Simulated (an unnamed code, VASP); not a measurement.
# Two plane-wave programs on BaTe

INCAR

```
PREC     = Accurate       # precision mode
ENCUT    = 520            # plane-wave cutoff, eV
EDIFF    = 1E-7           # SCF threshold, eV
ISMEAR   = 0              # smearing method
SIGMA    = 0.01           # smearing width, eV
LREAL    = F              # projectors in reciprocal space
LASPH    = T              # aspherical terms in the spheres
NELM     = 150            # most SCF steps
ALGO     = Normal         # electronic algorithm
ISIF     = 2              # what is computed and relaxed
LWAVE    = F              # write WAVECAR
LCHARG   = T              # write CHGCAR
MAGMOM   = 0 0 0 0 0 0    # initial moments
LORBIT   = 11             # projections on sites
LSORBIT  = T              # spin-orbit coupling
GGA_COMPAT= F            
LORBMOM  = T            
GGA      = PE             # functional
LVHAR    = T            
NBANDS   = 28             # bands
```

KPOINTS

```
regular mesh
0
Gamma
  6 6 6
```

Contents of POSCAR:

```
BaTe
1.0
    0.0000000000      3.5323793482      3.5323793482
    3.5323793482      0.0000000000      3.5323793482
    3.5323793482      3.5323793482      0.0000000000
Ba Te
1 1
Direct
    0.0000000000      0.0000000000      0.0000000000
    0.5000000000      0.5000000000      0.5000000000
```

Input for the unnamed code:

```yaml
crystal:
  lattice:
    - [0.0, 3.5323793482, 3.5323793482]
    - [3.5323793482, 0.0, 3.5323793482]
    - [3.5323793482, 3.5323793482, 0.0]
  atoms:
    - { symbol: Ba, position: [0.0, 0.0, 0.0] }
    - { symbol: Te, position: [0.5, 0.5, 0.5] }
kpoints:
  mp_grid: { grid: [6, 6, 6] }
  band_path:
    path:
      - [0.0, 0.0, 0.0]
      - [0.5, 0.0, 0.5]
      - [0.625, 0.25, 0.625]
      - [0.375, 0.375, 0.75]
      - [0.5, 0.5, 0.5]
      - [0.5, 0.25, 0.75]
      - [0.0, 0.5, 0.5]
    npoints: 1
hamiltonian:
  xc: pbe
scf:
  occupations: { method: fixed }
  n_extra_bands: 8
magnetization:
  noncollinear: true
  spin_orbit: true
output:
  forces: true
  stress: true
  eigenvalues: true
```

Alike in both runs: task single point; functional PBE; k mesh 6 × 6 × 6; non-collinear spin, spin-orbit coupling.

```csv
,VASP,unnamed code
version,VASP 6.6.1,unnamed code
potentials or method,"VASP PAW PBE potentials, release 64 (Ba_sv, Te)","plane waves, PAW"
plane-wave cutoff (eV),520,420
occupations,"gaussian, width 0.01 eV",fixed
valence electrons in the cell,16,26
```

```tsv
	VASP	unnamed code	unnamed code less VASP
pressure (GPa)	0.3	0.0	-0.31
```

VASP's potentials hold 16 valence electrons a cell and the unnamed code's 26, so a difference there can come from the potentials and not from the codes.

Run times:

|  | unnamed code | VASP |
| --- | --- | --- |
| wall time | 14 s | not given |
| run on | 2 threads | 1 core |
| processor | not recorded | Intel Xeon Platinum 8275CL (Skylake/Cascade Lake) |
| launch command | `dft run input.yaml --threads 2 --pin off --max-ram 2211MiB --backend cpu --events-out ev --progress --plain --runs-dir out` | `mpirun -np 1 vasp_ncl > vasp.out` |

Each run was timed once on a host shared with other jobs, which can slow it. A run may also have computed things that aren't shown. The unnamed code was a development build. These times show the scale of the cost.
